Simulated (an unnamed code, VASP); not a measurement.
## InSb: VASP beside the unnamed code

Contents of POSCAR:

```
InSb
1.0
    4.6351943698      0.0000000000      0.0000000000
   -2.3175971849      4.0141960757      0.0000000000
    2.3175971849     -1.3380653586      3.7846203549
In Sb
1 1
Direct
    0.0000000000      0.0000000000      0.0000000000
    0.7500000000      0.2500000000      0.7500000000
```

Contents of INCAR.step1:

```
PREC = Accurate ; ENCUT = 520
ISMEAR = 0 ; SIGMA = 0.1
LREAL = False ; LASPH = True
NELM = 60 ; NBANDS = 16
GGA = PE ; ALGO = Normal
EDIFF = 1E-4 ; LWAVE = True
LCHARG = False
```

File INCAR.step2:

```
PREC = Accurate ; ENCUT = 520
EDIFF = 1E-7 ; ISMEAR = 0
SIGMA = 0.1 ; LREAL = False
LASPH = True ; NELM = 60
ALGO = Normal ; ISIF = 2
LWAVE = False ; LCHARG = False
METAGGA = R2SCAN ; LMIXTAU = True
NBANDS = 16 ; ISTART = 1
```

The input KPOINTS:

```
Automatic mesh
0
Gamma
  9 9 9
```

Input for the unnamed code:

```yaml
crystal:
  lattice:
    - [4.6351943698, 0.0, 0.0]
    - [-2.3175971849, 4.0141960757, 0.0]
    - [2.3175971849, -1.3380653586, 3.7846203549]
  atoms:
    - { symbol: In, position: [0.0, 0.0, 0.0] }
    - { symbol: Sb, position: [0.75, 0.25, 0.75] }
basis:
  ecutwfc: 500
kpoints:
  mp_grid: { grid: [9, 9, 9] }
hamiltonian:
  xc: r2scan
scf:
  occupations: { method: gaussian, width: 0.1 }
output:
  forces: true
  stress: true
  eigenvalues: true
```

Alike in both runs: task single point; functional r2SCAN; k mesh 9 × 9 × 9; occupations gaussian, width 0.1 eV; no spin polarisation.

|  | VASP | unnamed code |
| --- | --- | --- |
| version | VASP 6.6.1 | unnamed code |
| potentials or method | VASP PAW PBE potentials, release 64 (In_d, Sb) | scalar-relativistic, plane waves, PAW |
| plane-wave cutoff (eV) | 520 | 500 |
| valence electrons in the cell | 18 | 28 |

```tsv
	VASP	unnamed code	unnamed code less VASP
gap on the k mesh at the Fermi level (eV)	none	none	-
pressure (GPa)	0.0	0.0	0.00
```

VASP's potentials were made for PBE, not for r2SCAN. A gap of «none» marks a metal or a gap that the smearing closes. VASP's potentials hold 18 valence electrons a cell and the unnamed code's 28, so a difference there can come from the potentials and not from the codes.

Neither program's run includes spin-orbit coupling.
